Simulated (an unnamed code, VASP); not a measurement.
**One calculation of TiNi, two programs**

```
Ti Ni
1.0
     2.92758    0.00000    0.00000
     0.00000    2.92758    0.00000
     0.00000    0.00000    2.92758
Ti Ni
1 1
Direct
  0.50000 0.50000 0.50000
  0.00000 0.00000 0.00000
```

Alike in both runs: task single point; functional r2SCAN; k mesh 14 × 14 × 14; occupations gaussian, width 0.1 eV; no spin polarisation.

|  | VASP | unnamed code |
| --- | --- | --- |
| version | VASP 6.6.1 | unnamed code |
| potentials or method | VASP PAW PBE potentials, release 64 (Ti_sv, Ni) | scalar-relativistic, plane waves, PAW |
| plane-wave cutoff (eV) | 520 | 500 |
| valence electrons in the cell | 22 | 30 |

VASP gave:

| Property | Result |
| --- | --- |
| gap on the k mesh at the Fermi level (eV) | none |
| pressure (GPa) | 12.8 |

Q: Which values does the unnamed code return?

A: gap on the k mesh at the Fermi level (eV): none; pressure (GPa): 12.2.

VASP's potentials were made for PBE, not for r2SCAN. A gap of «none» marks a metal or a gap that the smearing closes. VASP's potentials hold 22 valence electrons a cell and the unnamed code's 30, so a difference there can come from the potentials and not from the codes.

Cost of the runs:

|  | VASP | unnamed code |
| --- | --- | --- |
| wall time | not given | 26 s |
| run on | 1 core | 1 thread |
| processor | Intel Xeon 8259CL | Intel Xeon at 2.5 GHz (Skylake/Cascade Lake) |
| launch command | `mpirun -np 1 vasp_std > vasp.out` | `dft run input.yaml --threads 1 --pin off --max-ram 2560MiB --backend cpu --events-out ev --progress --plain --runs-dir out` |

Each run was timed once on a host shared with other jobs, which can slow it. A run may also have computed things that aren't shown. The unnamed code was a development build. These times show the scale of the cost.
